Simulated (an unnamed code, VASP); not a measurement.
# BN in VASP and in the unnamed code

```
B N
1.0
     1.63497   -1.72788    0.00000
     1.63497    1.72788    0.00000
     0.00000    0.00000    3.36487
B N
1 1
Direct
  0.00000 0.00000 0.00000
  0.50000 0.50000 0.50000
```

Alike in both runs: task relaxation of cell and atoms; functional PBE; k mesh 8 × 8 × 6; occupations gaussian, width 0.1 eV; no spin polarisation.

```csv
,VASP,unnamed code
version,VASP 6.6.1,unnamed code
potentials or method,"VASP PAW PBE potentials, release 64 (B, N), cutoff 600 eV","scalar-relativistic, plane waves, PAW"
valence electrons in the cell,8,8
```

The unnamed code gave:

| Item | Value |
| --- | --- |
| gap on the k mesh at the Fermi level, each at its own relaxed structure (eV) | none |
| relaxed volume (Å³/atom) | 9.26 |
| relaxed length of the cell vector where the two differ most in proportion (Å) | 3.749 |

Task: What did VASP give for the same quantities?

Result: gap on the k mesh at the Fermi level, each at its own relaxed structure (eV): none; relaxed volume (Å³/atom): 6.91; relaxed length of the cell vector where the two differ most in proportion (Å): 2.905.

A gap of «none» marks a metal or a gap that the smearing closes. One of these differences is far larger than is usual between the two programs; its cause wasn't traced.

Noted on VASP's run: the volume moved by over 15 %.

Time and hardware:

|  | VASP | unnamed code |
| --- | --- | --- |
| wall time | not given | 36 s |
| run on | 1 core | 1 thread |
| processor | Intel Xeon 8259CL | Intel Xeon Platinum 8375C (Ice Lake) |
| launch command | `mpirun -np 1 vasp_std > vasp.out` | `dft run input.yaml --threads 1 --pin off --max-ram 2560MiB --backend cpu --events-out ev --progress --plain --runs-dir out` |

Each run was timed once on a shared host, so it is rough. The unnamed code's time covers its whole relaxation, of 36 steps. The unnamed code was a development build.
